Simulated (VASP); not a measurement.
Wanted: the native input for a VASP 6.6.1 run.

```
Task                   : single point
Functional             : PBEsol
Potentials or basis    : VASP PAW PBE potentials, release 64 (Ta_pv)
Cutoff                 : 520 eV
k mesh                 : 20 × 20 × 20
Occupations            : gaussian, width 0.15 eV
Spin                   : no spin polarisation
Dipole correction      : no
Further INCAR settings : ALGO = Normal; EDIFF = 1e-06; NBANDS = 12
```

The structure of Ta lies in POSCAR:

```
Ta
1.0
   -1.6402286350      1.6402286350      1.5582172032
    1.6402286350     -1.6402286350      1.5582172032
    1.6402286350      1.6402286350     -1.5582172032
Ta
1
Direct
    0.0000000000      0.0000000000      0.0000000000
```

This cell differs from its parent crystal: normal strain along x +0.0000, normal strain along z -0.0500.

The input as run:

INCAR

```
ALGO = Normal ; EDIFF = 1E-6
ENCUT = 520 ; GGA = PS
ISIF = 2 ; ISMEAR = 0
LASPH = True ; LCHARG = False
LREAL = False ; LWAVE = False
NBANDS = 12 ; NELM = 100
PREC = Accurate ; SIGMA = 0.15
```

KPOINTS

```
k-points
0
Gamma
  20 20 20
```

Potentials or basis: VASP PAW PBE potentials, release 64 (Ta_pv).

Command:

```console
$ cat potpaw_PBE.64/Ta_pv/POTCAR > POTCAR
$ mpirun -np 1 vasp_std > vasp.out
```

Results of the run:

- Pressure: 12.6 GPa
- Band gap on the k mesh: zero (an odd number of electrons rules out a gap without spin polarisation)

Caveat: the cell differs from its parent crystal (normal strain along x +0.0000, normal strain along z -0.0500); the stress differs along the axes, from 10 to 17 GPa; the PAW data sets were made with another functional, which shifts forces and pressure a little; spin-orbit coupling is left out, which moves the levels of the heavy elements.

Run time: 57 s on 1 thread of Intel(R) Xeon(R) Platinum 8559C (Emerald Rapids) (shared host), peak memory 0.25 GiB.
